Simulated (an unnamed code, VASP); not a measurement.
# One calculation of NbAs, two programs

The input POSCAR:

```
NbAs
1.0
   -1.7113463731      1.7113463731      5.7909220494
    1.7113463731     -1.7113463731      5.7909220494
    1.7113463731      1.7113463731     -5.7909220494
Nb As
2 2
Direct
    0.0000000000      0.0000000000      0.0000000000
    0.7500000000      0.2500000000      0.5000000000
    0.4160000000      0.4160000000      0.0000000000
    0.1660000000      0.6660000000      0.5000000000
```

The input INCAR.step1:

```
PREC = Accurate
ENCUT = 520
ISMEAR = 1
SIGMA = 0.1
LREAL = False
LASPH = True
NELM = 80
NBANDS = 26
GGA = PE
ALGO = Normal
EDIFF = 1E-4
LWAVE = True
LCHARG = False
```

Contents of INCAR.step2:

```
PREC = Accurate
ENCUT = 520
EDIFF = 1E-6
ISMEAR = 1
SIGMA = 0.1
LREAL = False
LASPH = True
NELM = 80
ALGO = Normal
ISIF = 2
LWAVE = False
LCHARG = False
METAGGA = R2SCAN
LMIXTAU = True
NBANDS = 26
ISTART = 1
```

Contents of KPOINTS:

```
regular mesh
0
Gamma
  11 11 11
```

Input for the unnamed code:

```yaml
crystal:
  lattice:
    - [-1.7113463731173078, 1.7113463731173078, 5.790922049427862]
    - [1.7113463731173078, -1.7113463731173078, 5.790922049427862]
    - [1.7113463731173078, 1.7113463731173078, -5.790922049427862]
  atoms:
    - { symbol: Nb, position: [0.0, 0.0, 0.0] }
    - { symbol: Nb, position: [0.75, 0.25, 0.5] }
    - { symbol: As, position: [0.416, 0.416, 0.0] }
    - { symbol: As, position: [0.166, 0.666, 0.5] }
basis:
  ecutwfc: 600.0
kpoints:
  mp_grid:
    grid: [11, 11, 11]
hamiltonian:
  xc: r2scan
scf:
  occupations:
    method: methfessel_paxton
    width: 0.1
output:
  stress: true
```

Alike in both runs: task single point; functional r2SCAN; k mesh 11 × 11 × 11; occupations methfessel-paxton of order 1, width 0.1 eV; no spin polarisation.

```csv
,VASP,unnamed code
version,VASP 6.6.1,unnamed code
potentials or method,"VASP PAW PBE potentials, release 64 (Nb_sv, As), cutoff 520 eV","plane waves, PAW"
valence electrons in the cell,36,56
```

```csv
,VASP,unnamed code,unnamed code less VASP
pressure (GPa),6.7,6.8,+0.08
"traceless stress, the component that is largest in VASP (GPa)",0.69,0.72,+0.025
```

VASP's potentials were made for PBE, not for r2SCAN. VASP's potentials hold 36 valence electrons a cell and the unnamed code's 56, so a difference there can come from the potentials and not from the codes.
